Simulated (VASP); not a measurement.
Wanted: the native input for a VASP 6.6.1 run.

```yaml
Task: single point
Functional: PBE
Potentials_or_basis: VASP PAW PBE potentials, release 64 (Fe, O)
Cutoff: 520 eV
k_mesh: 19 × 19 × 19
Occupations: fermi-dirac, width 0.0612256 eV
Spin: no spin polarisation
Dipole_correction: no
Further_INCAR_settings: ALGO = Normal; EDIFF = 1e-06; NBANDS = 18
```

The structure of Fe2O (antifluorite type) lies in POSCAR:

```
Fe2O
1.0
    0.0000000000      2.4975324813      2.4975324813
    2.4975324813      0.0000000000      2.4975324813
    2.4975324813      2.4975324813      0.0000000000
Fe O
2 1
Direct
    0.2500000000      0.2500000000      0.2500000000
    0.7500000000      0.7500000000      0.7500000000
    0.0000000000      0.0000000000      0.0000000000
```

These files were run (other wordings do the same):

INCAR

```
  PREC = Accurate
  ENCUT = 520
  EDIFF = 1E-6
  ISMEAR = -1
  SIGMA = 0.06122561905347299
  LREAL = False
  LASPH = True
  NELM = 80
  ALGO = Normal
  ISIF = 2
  LWAVE = False
  LCHARG = True
  GGA = PE
  LELF = True
  LVHAR = True
  NBANDS = 18
```

KPOINTS

```
Automatic mesh
0
Gamma
  19 19 19
```

Potentials or basis: VASP PAW PBE potentials, release 64 (Fe, O).

Command:

```sh
$ cat potpaw_PBE.64/Fe/POTCAR potpaw_PBE.64/O/POTCAR > POTCAR
$ mpirun -np 1 vasp_std > vasp.out
```

Results of the run:

| Property | Result |
| --- | --- |
| Pressure | -10.1 GPa |
| Band gap on the k mesh | zero (bands 11 and 12 overlap by 0.97 eV) |

Caveat: the cell stands under tension; the run has no spin polarisation.

It took 2.7 min on 1 thread of Intel Xeon 8259CL (shared host), peak memory 0.25 GiB.
